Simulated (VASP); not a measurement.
# SiC5 (F-43m) in VASP: further runs, part 2 of 2

VASP 6.6.1. Earlier steps stand in the parts before.

## Step 3: Single point, PBE, collinear spin

This run uses another cell than the first one, of 9.64 Å³/atom.

The input, INCAR:

```
SYSTEM = SiC5
PREC = Accurate
ENCUT = 600
EDIFF = 1E-6
ISMEAR = 0
SIGMA = 0.1
LREAL = .False.
LASPH = .True.
NELM = 200
ALGO = Normal
ISIF = 2
LWAVE = .False.
LCHARG = .True.
ISPIN = 2
MAGMOM = 0 1 1 1 1 1
LORBIT = 11
GGA = PE
LELF = .True.
LVHAR = .True.
NBANDS = 25
GGA_COMPAT = .False.
```

The input, KPOINTS:

```
regular mesh
0
Gamma
  6 6 6
  0 0 0
```

The input, POSCAR:

```
SiC5
1.0
    0.0000000000      3.0697490687      3.0697490687
    3.0697490687      0.0000000000      3.0697490687
    3.0697490687      3.0697490687      0.0000000000
Si C
1 5
Direct
    0.0000000000      0.0000000000      0.0000000000
    0.7500000000      0.7500000000      0.7500000000
    0.3404307796      0.9787076613      0.3404307796
    0.3404307796      0.3404307796      0.9787076613
    0.3404307796      0.3404307796      0.3404307796
    0.9787076613      0.3404307796      0.3404307796
```

Potentials or basis: VASP PAW PBE potentials, release 64 (Si, C).

Run with:

```console
> cat potpaw_PBE.64/Si/POTCAR potpaw_PBE.64/C/POTCAR > POTCAR
> mpirun -np 1 vasp_std > vasp.out
```

OUTCAR:

```text
SYSTEM = SiC5
   PREC = Accurate
   ENCUT = 600
   EDIFF = 1E-6
   ISMEAR = 0
   LREAL = .False.
   LASPH = .True.
   NELM = 200
   ISIF = 2
   ISPIN = 2
   LORBIT = 11
   GGA = PE

 ion  position               nearest neighbor table
   1  0.000  0.000  0.000-   3 2.51   6 2.51   4 2.51   4 2.51   3 2.51   6 2.51   5 2.51   5 2.51
                             5 2.51   6 2.51   3 2.51   4 2.51
   2  0.750  0.750  0.750-
   3  0.340  0.979  0.340-   4 1.57   5 1.57   6 1.57   1 2.51   1 2.51   1 2.51
   4  0.340  0.340  0.979-   3 1.57   5 1.57   6 1.57   1 2.51   1 2.51   1 2.51
   5  0.340  0.340  0.340-   3 1.57   4 1.57   6 1.57   1 2.51   1 2.51   1 2.51
   6  0.979  0.340  0.340-   3 1.57   4 1.57   5 1.57   1 2.51   1 2.51   1 2.51

  LATTYP: Found a face centered cubic cell.
 ALAT       =     6.1394981374

  Lattice vectors:

 A1 = (   0.0000000000,   3.0697490687,   3.0697490687)
 A2 = (   3.0697490687,   0.0000000000,   3.0697490687)
 A3 = (   3.0697490687,   3.0697490687,   0.0000000000)

Analysis of symmetry for initial positions (statically):
=====================================================================
 Subroutine PRICEL returns:
 Original cell was already a primitive cell.

 Routine SETGRP: Setting up the symmetry group for a
 face centered cubic supercell.

 Subroutine GETGRP returns: Found 24 space group operations
 (whereof 24 operations were pure point group operations)
 out of a pool of 48 trial point group operations.

The static configuration has the point symmetry T_d .

Analysis of symmetry for dynamics (positions and initial velocities):
=====================================================================
 Subroutine PRICEL returns:
 Original cell was already a primitive cell.

 Routine SETGRP: Setting up the symmetry group for a
 face centered cubic supercell.

 Subroutine GETGRP returns: Found 24 space group operations
 (whereof 24 operations were pure point group operations)
 out of a pool of 48 trial point group operations.

The dynamic configuration has the point symmetry T_d .

Analysis of structural, dynamic, and magnetic symmetry:
=====================================================================
 Subroutine PRICEL returns:
 Original cell was already a primitive cell.

 Routine SETGRP: Setting up the symmetry group for a
 face centered cubic supercell.

 Subroutine GETGRP returns: Found 24 space group operations
 (whereof 24 operations were pure point group operations)
 out of a pool of 48 trial point group operations.

The overall configuration has the point symmetry T_d .

 Subroutine INISYM returns: Found 24 space group operations
 (whereof 24 operations are pure point group operations),
 and found     1 'primitive' translations

----------------------------------------------------------------------------------------

                                     Primitive cell

  volume of cell :      57.8547

  direct lattice vectors                    reciprocal lattice vectors
     0.000000000  3.069749069  3.069749069    -0.162879763  0.162879763  0.162879763
     3.069749069  0.000000000  3.069749069     0.162879763 -0.162879763  0.162879763
     3.069749069  3.069749069  0.000000000     0.162879763  0.162879763 -0.162879763

  length of vectors
     4.341280766  4.341280766  4.341280766     0.282116025  0.282116025  0.282116025

  position of ions in fractional coordinates (direct lattice)
     0.000000000  0.000000000  0.000000000
     0.750000000  0.750000000  0.750000000
     0.340430780  0.978707661  0.340430780
     0.340430780  0.340430780  0.978707661
[... 87 lines left out ...]
   EMIN   =  10.00;   EMAX   =-10.00  energy-range for DOS
   EFERMI =   0.00;   METHOD = LEGACY
   ISMEAR =     0;   SIGMA  =   0.10  broadening in eV -4-tet -1-fermi 0-gaus
   EFERMI_NEDOS =   21; number of points for ismear=-14 and -15
   IALGO  =     38    algorithm
   IMIX   =      4    mixing-type and parameters
     AMIX     =   0.40;   BMIX     =  1.00
     AMIX_MAG =   1.60;   BMIX_MAG =  1.00
  volume/ion in A,a.u.               =       9.64        65.07
  Fermi-wavevector in a.u.,A,eV,Ry     =   1.220953  2.307267 20.282570  1.490727
  Thomas-Fermi vector in A             =   2.356153
   LORBIT       =     11    0 simple, 1 ext, 2 COOP (PROOUT), +10 PAW based schemes
   GGA     = PE    functional components
   LHFCALC =     F    Hartree Fock is set to
   AEXX    =    0.0000 exact exchange contribution
   IVDW    =     0    specifies the selected vdW correction
   LEPSILON=     F    determine dielectric tensor
   LRPA    =     F    only Hartree local field effects (RPA)
 spin polarized calculation
 Gauss-broadening in eV      SIGMA  =   0.10
  energy-cutoff  :      600.00
  volume of cell :       57.85
 maximum number of plane-waves:      1964
   NGX = 17   NGY = 17   NGZ = 17

 number of electron      23.9999999 magnetization       0.0070607

 number of electron      23.9999999 magnetization      -0.0205501

 Free energy of the ion-electron system (eV)
  ---------------------------------------------------
  ext. energy  EPLUGINS =         0.00000000
  ---------------------------------------------------
  free energy    TOTEN  =       -31.50376652 eV

  energy without entropy =      -31.47502300  energy(sigma->0) =      -31.48939476

 E-fermi :   5.6794     XC(G=0): -11.3344

 val. band max:        5.6792294652   @ k =  -0.3333   0.5000   0.1667
 cond. band min:       5.6920603939   @ k =   0.1667   0.0000   0.0000
 fundamental gap:      0.0128309287
 Fermi energy:         5.6793985930

 spin component 1

 k-point     1 :       0.0000    0.0000    0.0000
  band No.  band energies     occupation
      1     -14.6918      1.00000
      2      -5.4665      1.00000
      3      -3.2138      1.00000
      4      -3.2138      1.00000
      5      -3.2138      1.00000
      6       0.8224      1.00000
[... 421 lines left out ...]
     23      16.9255      0.00000
     24      17.0597      0.00000
 Fermi energy:         5.6793985930

 spin component 2

 k-point     1 :       0.0000    0.0000    0.0000
  band No.  band energies     occupation
      1     -14.6961      1.00000
      2      -5.4683      1.00000
      3      -3.2193      1.00000
      4      -3.2193      1.00000
      5      -3.2193      1.00000
      6       0.8189      1.00000
[... 421 lines left out ...]
     23      16.9193      0.00000
     24      17.0541      0.00000
 [bands above 24 left out]

------------------------ aborting loop because EDIFF is reached ----------------------------------------

  FORCE on cell =-STRESS in cart. coord.  units (eV):
  Direction    XX          YY          ZZ          XY          YZ          ZX
  --------------------------------------------------------------------------------------
  -------------------------------------------------------------------------------------
  Total        0.0763035      0.0763035      0.0763035     -0.0000000     -0.0000000      0.0000000
  in kB        2.1130821      2.1130821      2.1130821     -0.0000000     -0.0000000      0.0000000
  external PRESSURE =       2.1130821 kB  Pullay stress =       0.0000000 kB

 VOLUME and BASIS-vectors are now :
 -----------------------------------------------------------------------------
  energy-cutoff  :      600.00
  volume of cell :       57.85
      direct lattice vectors                 reciprocal lattice vectors
     0.000000000  3.069749069  3.069749069    -0.162879763  0.162879763  0.162879763
     3.069749069  0.000000000  3.069749069     0.162879763 -0.162879763  0.162879763
     3.069749069  3.069749069  0.000000000     0.162879763  0.162879763 -0.162879763

 POSITION                                       TOTAL-FORCE (eV/Angst)
 -----------------------------------------------------------------------------------
      0.00000      0.00000      0.00000         0.000000      0.000000      0.000000
      4.60462      4.60462      4.60462         0.000000      0.000000      0.000000
      4.04942      2.09007      4.04942        -0.061329      0.061329     -0.061329
      4.04942      4.04942      2.09007        -0.061329     -0.061329      0.061329
      2.09007      2.09007      2.09007         0.061329      0.061329      0.061329
      2.09007      4.04942      4.04942         0.061329     -0.061329     -0.061329
 -----------------------------------------------------------------------------------
    total drift:                               -0.000000     -0.000000     -0.000000

  FREE ENERGIE OF THE ION-ELECTRON SYSTEM (eV)
  ---------------------------------------------------
  free  energy   TOTEN  =       -31.5037665161 eV

  energy  without entropy=      -31.4750230037  energy(sigma->0) =      -31.48939476

 total charge

# of ion       s       p       d       tot
------------------------------------------
    1        0.956   0.429   0.000   1.385
    2        1.092   0.873   0.000   1.966
    3        0.929   1.410   0.000   2.339
    4        0.929   1.410   0.000   2.339
    5        0.929   1.410   0.000   2.339
    6        0.929   1.410   0.000   2.339
--------------------------------------------------
tot          5.766   6.943   0.000  12.708

 magnetization (x)

# of ion       s       p       d       tot
------------------------------------------
    1       -0.002   0.000   0.000  -0.002
    2       -0.000   0.000   0.000   0.000
    3       -0.001  -0.002   0.000  -0.003
    4       -0.001  -0.002   0.000  -0.003
    5       -0.001  -0.002   0.000  -0.003
    6       -0.001  -0.002   0.000  -0.003
--------------------------------------------------
tot         -0.004  -0.010   0.000  -0.014
```

Wall time 78 s (1 thread of Intel Xeon 8481C, shared host); peak memory 0.25 GiB.

What came out:

```yaml
Free_energy: -31.5038 eV
Pressure: 0.2 GPa
Largest_force: 0.106 eV/Å
Band_gap_on_the_k_mesh: zero (filled and empty bands overlap)
Net_moment: -0.02 μB per cell
Valence_electrons_inside_the_program's_atomic_spheres: Si 1.39; C 1.97, 2.34 (each value once)
```

Forces on the atoms (eV/Å):
```
Si   0.000  0.000  0.000
C    0.000  0.000  0.000
C   -0.061  0.061 -0.061
C   -0.061 -0.061  0.061
C    0.061  0.061  0.061
C    0.061 -0.061 -0.061
```

Levels at points of the mesh, in eV from the Fermi level:
Spin up:
```tsv
k point	band 9	band 10	band 11	band 12	band 13	band 14	band 15	band 16
(0.00, 0.00, 0.00)	-3.15	-2.25	-2.25	-1.61	-1.02	-1.02	-1.02	5.27
(0.50, 0.00, 0.00)	-1.64	-1.35	-0.72	-0.72	1.68	1.71	1.71	2.75
(0.50, 0.50, 0.00)	-1.12	-1.12	-1.05	-0.83	0.19	0.19	1.73	4.37
```
Spin down:
```tsv
k point	band 8	band 9	band 10	band 11	band 12	band 13	band 14	band 15	band 16	band 17
(0.00, 0.00, 0.00)	-3.16	-3.16	-2.25	-2.25	-1.62	-1.02	-1.02	-1.02	5.26	5.26
(0.50, 0.00, 0.00)	-4.38	-1.64	-1.36	-0.73	-0.73	1.68	1.71	1.71	2.75	2.75
(0.50, 0.50, 0.00)	-2.11	-1.12	-1.12	-1.06	-0.83	0.18	0.18	1.73	4.36	4.36
```

The gap in the log of VASP goes by the Fermi energy; the results here count the filled bands.